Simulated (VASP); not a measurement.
## GaSb: single point with PBE

The system is GaSb.

```
Ga Sb
1.0
    -1.62460    2.69415    2.73880
     1.62460   -2.69415    2.73880
     1.62460    2.69415   -2.73880
Ga Sb
1 1
Direct
  0.00000 0.00000 0.00000
  0.50000 0.50000 0.00000
```

This cell differs from its parent crystal: strain +e along x and -e along y -0.0133, strain +e along z and -e/2 along x and y -0.0500.

```
Program             : VASP 6.6.1
Task                : single point
Functional          : PBE
Potentials or basis : VASP PAW PBE potentials, release 64 (Ga_d, Sb)
Cutoff              : 520 eV
k mesh              : 16 × 16 × 16
Occupations         : gaussian, width 0.15 eV
Spin                : no spin polarisation
```

```
Pressure               : 0.9 GPa
Band gap on the k mesh : zero (bands 9 and 10 overlap by 4.96 eV)
```

Stress tensor (GPa, compression positive):
```
-2.30  0.00  0.00
 0.00 -2.45  0.00
 0.00  0.00  7.44
```

Levels at points of the mesh, in eV from the Fermi level:
```
           k point  band 6  band 7  band 8  band 9  band 10  band 11  band 12  band 13
(0.00, 0.00, 0.00)  -11.99   -2.63   -2.03   -1.52     3.53     4.53     6.58     6.97
(0.50, 0.00, 0.00)  -10.44   -8.07    0.21    2.08     2.41     2.60     3.78     5.91
(0.00, 0.50, 0.00)   -8.44   -6.30   -2.15   -0.57    -0.50     0.88     3.48     4.16
(0.50, 0.50, 0.00)   -8.56   -5.07   -2.87   -2.30    -1.60     3.32     3.38     6.68
(0.50, 0.50, 0.50)   -9.17   -5.84   -5.15   -4.83     2.07     5.98     9.57    10.03
```

It took 15 min on 1 thread of Intel Xeon 8259CL (shared host), peak memory 0.55 GiB.

Caveat: the cell differs from its parent crystal (strain +e along x and -e along y -0.0133, strain +e along z and -e/2 along x and y -0.0500); the stress differs along the axes, from -2 to 7 GPa; spin-orbit coupling is left out, which moves the levels of the heavy elements.
